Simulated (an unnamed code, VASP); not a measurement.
## Zr in VASP and in the unnamed code

The input INCAR:

```
SYSTEM = Zr
ALGO = Normal
EDIFF = 1E-6
ENCUT = 520
ISIF = 2
ISMEAR = 1
LASPH = .TRUE.
LCHARG = .FALSE.
LREAL = .FALSE.
LWAVE = .FALSE.
NBANDS = 19
NELM = 80
PREC = Accurate
SIGMA = 0.03
```

The input KPOINTS:

```
k-points
0
G
  12 12 6
  0 0 0
```

The input POSCAR:

```
Zr
1.0
    3.1439658570      0.0000000000      0.0000000000
   -1.5719829285      2.7227543008      0.0000000000
    0.0000000000      0.0000000000      5.0894642375
Zr
2
Direct
    0.3333333333      0.6666666667      0.2500000000
    0.6666666667      0.3333333333      0.7500000000
```

Input for the unnamed code:

```yaml
crystal:
  lattice:
    - [3.143965857, 0.0, 0.0]
    - [-1.5719829285, 2.7227543008, 0.0]
    - [0.0, 0.0, 5.0894642375]
  atoms:
    - { symbol: Zr, position: [0.3333333333, 0.6666666667, 0.25] }
    - { symbol: Zr, position: [0.6666666667, 0.3333333333, 0.75] }
hamiltonian:
  xc: lda
  pseudopotentials:
    kind: paw
    paw:
      Zr: "pseudopotentials/Zr.paw"
basis:
  ecutwfc: 420
  fft_grid_basis: typed
kpoints:
  mp_grid: { grid: [12, 12, 6], shift: [0, 0, 0] }
magnetization:
  spin_polarized: false
scf:
  occupations: { method: cold, width: 0.03 }
  lower_state_search: "off"
output:
  stress: true
  write_density: true
  write_potential: true
  elf: true
  volumetric_format: npy
```

Alike in both runs: task single point; functional LDA; k mesh 12 × 12 × 6; no spin polarisation.

|  | VASP | unnamed code |
| --- | --- | --- |
| version | VASP 6.6.1 | unnamed code |
| potentials or method | VASP PAW LDA potentials, release 64 (Zr_sv), cutoff 520 eV | plane waves (420 eV) with PAW, scalar-relativistic |
| occupations | methfessel-paxton of order 1, width 0.03 eV | cold, width 0.03 eV |
| valence electrons in the cell | 24 | 24 |

The unnamed code gave:

```
pressure (GPa)                                                : -0.1
traceless stress, the component that is largest in VASP (GPa) : -0.58
```

Problem. Estimate VASP's values.

Solution. Pressure (GPa): 0.1; traceless stress, the component that is largest in VASP (GPa): -0.50.

LDA's correlation is that of Perdew and Zunger in VASP and of Perdew and Wang (1992) in the unnamed code.

Time and hardware:

|  | VASP | unnamed code |
| --- | --- | --- |
| wall time | not given | 1.6 s |
| run on | 1 core | 2 threads |
| processor | AMD EPYC 9R45 (Zen 5) | Arm Neoverse V2 |
| launch command | `mpirun -np 1 vasp_std > vasp.out` | `dft run input.yaml --threads 2 --pin off --max-ram 5120MiB --backend cpu --events-out ev --progress --plain --runs-dir out` |

Each run was timed once on a host shared with other jobs, which can slow it. A run may also have computed things that aren't shown. The unnamed code was a development build.
